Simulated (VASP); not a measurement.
Zn, 1 atom in the cell. The cell holds a slab with vacuum, 1 atom: a = 2.555 Å, b = 2.555 Å, c = 23.800 Å, α = 90.00°, β = 90.00°, γ = 120.00°. 

```yaml
Program: VASP 6.6.1
Task: single point
Functional: PBE
Potentials_or_basis: VASP PAW PBE potentials, release 64 (Zn)
Cutoff: 400 eV
k_mesh: 15 × 15 × 1
Occupations: fermi-dirac, width 0.03 eV
Spin: no spin polarisation
Dipole_correction: yes
Further_INCAR_settings: ALGO = Normal; EDIFF = 1e-06; NBANDS = 12; NELMDL = -8
```

Potentials or basis: VASP PAW PBE potentials, release 64 (Zn).

Launch:

```console
$ cat potpaw_PBE.64/Zn/POTCAR > POTCAR
$ mpirun -np 1 vasp_std > vasp.out
```

Hardware: 1 thread of Intel(R) Xeon(R) 6975P-C (Granite Rapids), with other jobs on the host.

Problem. How long does it take, and how much memory?

Solution. Wall time 26 s on 1 thread of Intel(R) Xeon(R) 6975P-C (Granite Rapids) (shared host), peak memory 0.21 GiB. Counts: scf iterations 21, k points 27.
